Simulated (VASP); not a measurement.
# Be16C (a cell with a defect) in VASP: single point with LDA

Aim: the single point of Be16C (a cell with a defect) with LDA.

Everything below comes from runs of VASP 6.6.1. Logs are shortened: lines on timing, memory, paths and dates and some standing lists are left out, and cuts for length are marked.

### 1 The cell of the first run

The cell holds a defect, 17 atoms: a = 4.580 Å, b = 3.966 Å, c = 7.177 Å, α = 90.00°, β = 90.00°, γ = 90.00°.

### 2 Single point, LDA

INCAR reads:

```
ALGO = Normal
EDIFF = 1E-6
ENCUT = 520
GGA = CA
ISIF = 2
ISMEAR = 0
LASPH = True
LCHARG = True
LELF = True
LREAL = Auto
LVHAR = True
LWAVE = False
NBANDS = 32
NELM = 100
PREC = Accurate
SIGMA = 0.1
```

KPOINTS reads:

```
k-points
0
Gamma
  5 6 4
```

POSCAR reads:

```
Be16C
1.0
   -2.2900000000     -3.9663960000      0.0000000000
    3.4350000000     -1.9831980000      0.0000000000
    0.0000000000      0.0000000000      7.1768600000
Be C
16 1
Direct
    0.7002452295      0.4836048255     -0.0218730754
    0.5281063611      0.2913279671      0.2551221565
    0.7475709749      0.4995378552      0.4971267379
    0.4751456370      0.3100493475      0.7447794718
    0.5000266830      0.0126538876     -0.0018414738
    0.2590995674      0.8323679795      0.2450220570
    0.4986997428     -0.0084790652      0.5012739555
    0.2445424634      0.8275904632      0.7643596225
    0.3005733213      0.4663705694      0.0176940891
    0.0193489558      0.3664209924      0.2555535429
    0.2531482746      0.5012548905      0.5063444180
   -0.0168190720      0.3479794251      0.7443432086
   -0.0050167644      0.0729838747     -0.0013806874
    0.7536963789      0.8141323749      0.2321164130
    0.0000745825      0.0044741758      0.5021687758
    0.7325254221      0.8424620718      0.7440695513
    0.0004210253      0.6652250794      0.0557710475
```

Potentials or basis: VASP PAW LDA potentials, release 64 (Be, C).

Run with:

```console
$ cat potpaw_LDA.64/Be/POTCAR potpaw_LDA.64/C/POTCAR > POTCAR
$ mpirun -np 1 vasp_std > vasp.out
```

OUTCAR:

```text
EDIFF = 1E-6
   ENCUT = 520
   GGA = CA
   ISIF = 2
   ISMEAR = 0
   LASPH = True
   LREAL = Auto
   NELM = 100
   PREC = Accurate

 ion  position               nearest neighbor table
   1  0.700  0.484  0.978-  17 1.65   9 1.85   4 2.08   5 2.09  13 2.12  12 2.19  16 2.21  14 2.26
                             2 2.27   5 2.29
   2  0.528  0.291  0.255-   9 2.11   7 2.13   5 2.15  14 2.16   3 2.17   6 2.20  10 2.27   1 2.27
                            14 2.32  10 2.35  11 2.35
   3  0.748  0.500  0.497-  12 2.16   2 2.17  10 2.20  16 2.24   7 2.26  11 2.27  14 2.27  15 2.28
                             4 2.30  15 2.31   7 2.32  11 2.32
   4  0.475  0.310  0.745-   1 2.08  11 2.13   7 2.16   5 2.17   8 2.19  16 2.20   9 2.20  12 2.26
                             3 2.30   8 2.31  12 2.33
   5  0.500  0.013  0.998-   9 2.02   1 2.09   2 2.15   4 2.17   8 2.17  14 2.19   6 2.21  16 2.22
                            13 2.28   1 2.29  13 2.33   9 2.36
   6  0.259  0.832  0.245-  17 1.92  10 2.15   9 2.19   2 2.20   5 2.21   7 2.23  14 2.27  11 2.29
                            15 2.30  14 2.32  13 2.35  10 2.39
   7  0.499  0.992  0.501-  16 2.13   2 2.13   4 2.16   6 2.23  11 2.25   3 2.26  15 2.28  15 2.30
                             8 2.31  11 2.31   3 2.32  14 2.36
   8  0.245  0.828  0.764-   5 2.17   4 2.19  16 2.24  12 2.25  13 2.25  11 2.26  15 2.30   7 2.31
                             4 2.31   9 2.33  16 2.35
   9  0.301  0.466  0.018-  17 1.61   1 1.85   5 2.02  13 2.10   2 2.11  10 2.17   6 2.19   4 2.20
                             8 2.33   5 2.36
  10  0.019  0.366  0.256-  17 1.86   6 2.15  14 2.16  11 2.16   9 2.17  13 2.18   3 2.20   2 2.27
                            15 2.28   2 2.35   6 2.39
  11  0.253  0.501  0.506-   4 2.13  10 2.16  12 2.19   7 2.25   8 2.26   3 2.27  15 2.29   6 2.29
                            15 2.31   7 2.31   3 2.32   2 2.35
  12  0.983  0.348  0.744-  13 2.13   3 2.16   1 2.19  11 2.19  15 2.21   8 2.25   4 2.26  16 2.27
                            16 2.31   4 2.33
  13  0.995  0.073  0.999-  17 1.67   9 2.10   1 2.12  12 2.13  10 2.18   8 2.25  14 2.25   5 2.28
                             5 2.33   6 2.35  16 2.37
  14  0.754  0.814  0.232-  17 1.80  10 2.16   2 2.16   5 2.19  13 2.25   1 2.26   6 2.27   3 2.27
                             6 2.32   2 2.32   7 2.36  15 2.37
  15  0.000  0.004  0.502-  12 2.21  16 2.22   3 2.28  10 2.28   7 2.28  11 2.29   7 2.30   6 2.30
                             8 2.30  11 2.31   3 2.31  14 2.37
  16  0.733  0.842  0.744-   7 2.13   4 2.20   1 2.21   5 2.22  15 2.22   3 2.24   8 2.24  12 2.27
                            12 2.31   8 2.35  13 2.37
  17  0.000  0.665  0.056-   9 1.61   1 1.65  13 1.67  14 1.80  10 1.86   6 1.92

  LATTYP: Found a simple orthorhombic cell.
 ALAT       =     3.9663962620
 B/A-ratio  =     1.1547004875
 C/A-ratio  =     1.8094157835

  Lattice vectors:

 A1 = (  -3.4350000000,   1.9831980000,   0.0000000000)
 A2 = (  -2.2900000000,  -3.9663960000,   0.0000000000)
 A3 = (   0.0000000000,   0.0000000000,   7.1768600000)

[... 172 lines left out ...]
   EFERMI_NEDOS =   21; number of points for ismear=-14 and -15
   IALGO  =     38    algorithm
   IMIX   =      4    mixing-type and parameters
     AMIX     =   0.40;   BMIX     =  1.00
     AMIX_MAG =   1.60;   BMIX_MAG =  1.00
  volume/ion in A,a.u.               =       7.67        51.75
  Fermi-wavevector in a.u.,A,eV,Ry     =   1.066049  2.014540 15.462471  1.136460
  Thomas-Fermi vector in A             =   2.201620
   LORBIT       =      0    0 simple, 1 ext, 2 COOP (PROOUT), +10 PAW based schemes
   GGA     = CA    functional components
   LHFCALC =     F    Hartree Fock is set to
   AEXX    =    0.0000 exact exchange contribution
   IVDW    =     0    specifies the selected vdW correction
   LEPSILON=     F    determine dielectric tensor
   LRPA    =     F    only Hartree local field effects (RPA)
 non-spin polarized calculation
 Gauss-broadening in eV      SIGMA  =   0.10
  energy-cutoff  :      520.00
  volume of cell :      130.38
 maximum number of plane-waves:      3532
 NGX is ok and might be reduce to    36

 number of electron      36.0000000 magnetization

 Free energy of the ion-electron system (eV)
  ---------------------------------------------------
  ext. energy  EPLUGINS =         0.00000000
  ---------------------------------------------------
  free energy    TOTEN  =       -73.04376375 eV

  energy without entropy =      -73.03438279  energy(sigma->0) =      -73.03907327

 E-fermi :   7.1409     XC(G=0): -10.7732

 val. band max:        7.0984511088   @ k =   0.0000   0.1667   0.2500
 cond. band min:       7.1941987286   @ k =   0.0000   0.3333   0.0000
 fundamental gap:      0.0957476197
 Fermi energy:         7.1409197356

 k-point     1 :       0.0000    0.0000    0.0000
  band No.  band energies     occupation
      1      -6.7714      2.00000
      2      -3.1736      2.00000
      3      -2.3783      2.00000
      4      -0.6489      2.00000
      5      -0.1711      2.00000
      6       0.7425      2.00000
[... 781 lines left out ...]
     29      12.2456      0.00000
     30      12.5063      0.00000

 [... further k-points ...]

 [bands above 30 left out]

------------------------ aborting loop because EDIFF is reached ----------------------------------------

  FORCE on cell =-STRESS in cart. coord.  units (eV):
  Direction    XX          YY          ZZ          XY          YZ          ZX
  --------------------------------------------------------------------------------------
  -------------------------------------------------------------------------------------
  Total        2.8637625      4.6584868     -1.0455280      2.0321283     -1.2159650     -2.5669294
  in kB       35.1926162     57.2478820    -12.8484345     24.9727104    -14.9429258    -31.5448513
  external PRESSURE =      26.5306879 kB  Pullay stress =       0.0000000 kB

 VOLUME and BASIS-vectors are now :
 -----------------------------------------------------------------------------
  energy-cutoff  :      520.00
  volume of cell :      130.38
      direct lattice vectors                 reciprocal lattice vectors
    -2.290000000 -3.966396000  0.000000000    -0.109170306 -0.189088533  0.000000000
     3.435000000 -1.983198000  0.000000000     0.218340611 -0.126059022  0.000000000
     0.000000000  0.000000000  7.176860000     0.000000000  0.000000000  0.139336702

 POSITION                                       TOTAL-FORCE (eV/Angst)
 -----------------------------------------------------------------------------------
      0.05762     -3.73653      7.01988         0.067013     -0.349870      0.043889
     -0.20865     -2.67244      1.83098        -0.064798      0.179495     -0.012595
      0.00398     -3.95584      3.56781        -0.021921      0.015301     -0.011561
     -0.02306     -2.49950      5.34518         0.140482     -0.226616     -0.047161
     -1.10160     -2.00840      7.16364         0.043132     -0.019812     -0.096883
      2.26585     -2.67844      1.75849        -0.033137      0.230071     -0.278334
[... 9 lines left out ...]
      1.21637     -4.57625      5.34008        -0.021927     -0.030223     -0.190678
      2.28408     -1.32094      0.40026        -0.000217     -0.004831      2.188461
 -----------------------------------------------------------------------------------
    total drift:                                0.000403      0.004141      0.001379

  FREE ENERGIE OF THE ION-ELECTRON SYSTEM (eV)
  ---------------------------------------------------
  free  energy   TOTEN  =       -73.0437637490 eV

  energy  without entropy=      -73.0343827876  energy(sigma->0) =      -73.03907327
```

OSZICAR:

```text
N       E                     dE             d eps       ncg     rms          rms(c)
DAV:   1     0.359614466936E+02    0.35961E+02   -0.14538E+04  3968   0.969E+02
DAV:   2    -0.701928176265E+02   -0.10615E+03   -0.10006E+03  5048   0.161E+02
DAV:   3    -0.758217067898E+02   -0.56289E+01   -0.55514E+01  5304   0.332E+01
DAV:   4    -0.758768502007E+02   -0.55143E-01   -0.55091E-01  4936   0.345E+00
DAV:   5    -0.758771902702E+02   -0.34007E-03   -0.34004E-03  5176   0.298E-01    0.800E+00
DAV:   6    -0.731102634129E+02    0.27669E+01   -0.62271E+00  5880   0.141E+01    0.306E+00
DAV:   7    -0.731350261185E+02   -0.24763E-01   -0.29036E+00  4688   0.656E+00    0.228E+00
DAV:   8    -0.730678716298E+02    0.67154E-01   -0.17544E-01  5184   0.190E+00    0.118E+00
DAV:   9    -0.730448274811E+02    0.23044E-01   -0.37878E-02  4912   0.936E-01    0.228E-01
DAV:  10    -0.730438101891E+02    0.10173E-02   -0.35356E-03  5008   0.265E-01    0.912E-02
DAV:  11    -0.730437724397E+02    0.37749E-04   -0.78715E-04  4872   0.129E-01    0.223E-02
DAV:  12    -0.730437643747E+02    0.80650E-05   -0.33732E-05  4944   0.261E-02    0.770E-03
DAV:  13    -0.730437637490E+02    0.62567E-06   -0.50705E-06  4912   0.100E-02
   1 F= -.73043764E+02 E0= -.73039073E+02  d E =-.938096E-02
```

stdout:

```text
POSCAR found type information on POSCAR BeC
 POSCAR found :  2 types and      17 ions
 scaLAPACK will be used
 LDA part: xc-table for (Slater(with rela. corr.)+CA(PZ))
 , standard interpolation
 POSCAR, INCAR and KPOINTS ok, starting setup
 FFT: planning ... GRIDC
 FFT: planning ... GRID_SOFT
 FFT: planning ... GRID
 WAVECAR not read
 entering main loop
```

Run time: 3 min. Hardware: 1 thread of Intel Xeon 6975P-C (Granite Rapids), shared host; peak memory 0.29 GiB.

What came out:

```
Free energy            : -73.0438 eV
Pressure               : 2.7 GPa
Largest force          : 2.188 eV/Å
Band gap on the k mesh : zero (bands 18 and 19 overlap by 0.88 eV)
```

Forces on the atoms (eV/Å):
```
Be   0.067 -0.350  0.044
Be  -0.065  0.179 -0.013
Be  -0.022  0.015 -0.012
Be   0.140 -0.227 -0.047
Be   0.043 -0.020 -0.097
Be  -0.033  0.230 -0.278
Be  -0.007  0.020  0.031
Be   0.006 -0.134 -0.380
Be   0.041 -0.024 -0.360
Be   0.330 -0.068 -0.223
Be  -0.020  0.008 -0.076
Be  -0.326  0.090 -0.314
Be  -0.178  0.109 -0.282
Be   0.021  0.188  0.082
Be   0.024  0.017 -0.073
Be  -0.022 -0.030 -0.191
C    0.000 -0.005  2.188
```

Stress tensor (GPa, compression positive):
```
 3.52  2.50 -3.15
 2.50  5.72 -1.49
-3.15 -1.49 -1.28
```

The gap in the log of VASP goes by the Fermi energy; the results here count the filled bands.